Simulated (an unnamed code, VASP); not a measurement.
Nb2N: VASP beside the unnamed code

```xyz
3
Lattice="2.9900 0.0000 0.0000 -1.4950 2.5894 0.0000 0.0000 0.0000 30.0000" Properties=species:S:1:pos:R:3 pbc="T T T"
Nb    0.0000    1.7263   16.1320
Nb    1.4950    0.8631   13.8680
N     0.0000    0.0000   15.0000
```

Alike in both runs: task single point; functional PBE; dispersion D3(BJ); k mesh 15 × 15 × 1; occupations gaussian, width 0.1 eV; no spin polarisation.

|  | VASP | unnamed code |
| --- | --- | --- |
| version | VASP 6.6.1 | unnamed code |
| potentials or method | VASP PAW PBE potentials, release 64 (Nb_sv, N), cutoff 520 eV | scalar-relativistic, plane waves, PAW |
| valence electrons in the cell | 31 | 31 |

The unnamed code gave:

```
gap on the k mesh at the Fermi level (eV)  : none
rms of the force components (eV/Å)         : 0.712
work function, face that differs most (eV) : 4.72
```

Problem. Estimate VASP's values.

Solution. gap on the k mesh at the Fermi level (eV): none; rms of the force components (eV/Å): 0.700; work function, face that differs most (eV): 4.73.

Atom by atom the forces differ by 0.012 eV/Å (rms over components). A gap of «none» marks a metal or a gap that the smearing closes.

Cost of the runs:

- unnamed code: 6.9 s of wall time on 1 thread of an Arm Neoverse V2, started by `dft run input.yaml --threads 1 --pin off --max-ram 3072MiB --backend cpu --events-out ev --progress --plain --runs-dir out`.

Each time is that of a single run on a shared host, so it is rough. A time includes anything else that the run computed. The unnamed code was a development build. These times show the scale of the cost.
